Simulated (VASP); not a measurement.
A run of VASP 6.6.1 is set up as follows.

INCAR

```
PREC     = Accurate       # precision mode
ENCUT    = 700            # plane-wave cutoff, eV
EDIFF    = 1E-6           # SCF threshold, eV
ISMEAR   = -1             # smearing method
SIGMA    = 0.05           # smearing width, eV
LREAL    = F              # projectors in reciprocal space
LASPH    = T              # aspherical terms in the spheres
NELM     = 200            # most SCF steps
ALGO     = Normal         # electronic algorithm
ISIF     = 2              # what is computed and relaxed
LWAVE    = F              # write WAVECAR
LCHARG   = F              # write CHGCAR
ISPIN    = 2              # spin polarisation
MAGMOM   = 4.5 0          # initial moments
LORBIT   = 11             # projections on sites
NUPDOWN  = 4.5            # fixed moment
LMAXMIX  = 4              # l up to which the mixer works
GGA      = PE             # functional
NBANDS   = 22             # bands
GGA_COMPAT= F
```

File KPOINTS:

```
Automatic mesh
0
Gamma
  10 10 10
```

File POSCAR:

```
FeO
1.0
   -1.6021034130      1.6021034130      2.0833922500
    1.6021034130     -1.6021034130      2.0833922500
    1.6021034130      1.6021034130     -2.0833922500
Fe O
1 1
Direct
    0.0000000000      0.0000000000      0.0000000000
    0.5000000000      0.5000000000      0.0000000000
```

Potentials or basis: VASP PAW PBE potentials, release 64 (Fe_sv, O).

Command:

```bash
$ cat potpaw_PBE.64/Fe_sv/POTCAR potpaw_PBE.64/O/POTCAR > POTCAR
$ mpirun -np 1 vasp_std > vasp.out
```

(1) Predict the pressure.

Results:

(1) 0.1 GPa.

Caveat: the stress differs along the axes, from -2 to 5 GPa; the total moment is fixed, so each spin has its own Fermi level and the state may be an excited one; a cell with one magnetic atom can't hold antiferromagnetic order, which such compounds often take.

Cost: the PBE single point behind this (2 atoms in its input) took 86 s of wall time on one MPI rank of Intel Xeon Platinum 8488C (Sapphire Rapids). The host was shared with other jobs.
